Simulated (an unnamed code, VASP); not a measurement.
## SiSnSeS2: VASP beside the unnamed code

```xyz
5
Lattice="-2.3394 2.3394 5.0833 2.3394 -2.3394 5.0833 2.3394 2.3394 -5.0833" Properties=species:S:1:pos:R:3 pbc="T T T"
Si    2.3394    0.0000    2.5416
Sn    0.0000    2.3394    2.5416
Se    0.0000    0.0000    0.0000
S     0.0000    0.0000    6.6345
S     0.0000    0.0000    3.5321
```

Change from the starting cell: species swapped into the KFeCuSe2 type (I-4m2, No. 119).

Alike in both runs: functional PBE; k mesh 4 × 4 × 4; occupations gaussian, width 0.15 eV; no spin polarisation.

The unnamed code relaxed the structure, and its values are those at the end. VASP's run is a single point on that final structure, the one shown.

|  | VASP | unnamed code |
| --- | --- | --- |
| version | VASP 6.6.1 | unnamed code |
| potentials or method | VASP PAW PBE potentials, release 64 (Si, Sn_d, Se, S) | scalar-relativistic, plane waves, PAW |
| plane-wave cutoff (eV) | 500 | 420 |
| valence electrons in the cell | 36 | 46 |

The unnamed code gave:

* gap on the k mesh at the Fermi level (eV): none
* pressure (GPa): 0.2
* rms of the force components (eV/Å): 0.003

Which values does VASP return?

gap on the k mesh at the Fermi level (eV): none; pressure (GPa): 0.1; rms of the force components (eV/Å): 0.006.

A gap of «none» marks a metal or a gap that the smearing closes. The functional is the same, so the differences come from potentials, cutoffs and numerics. VASP's potentials hold 36 valence electrons a cell and the unnamed code's 46, so a difference there can come from the potentials and not from the codes.

The k mesh is coarse, so the values compare programs but aren't converged.

Run times:

- unnamed code: 20 s of wall time on 1 thread of an Intel Xeon 6975P-C (Granite Rapids), started by `dft run input.yaml --threads 1 --pin off --max-ram 2560MiB --backend cpu --events-out ev --progress --plain --runs-dir out`.

Each run was timed once on a host shared with other jobs, which can slow it. The unnamed code's time covers its whole relaxation, of 8 steps. The unnamed code was a development build. These times show the scale of the cost.
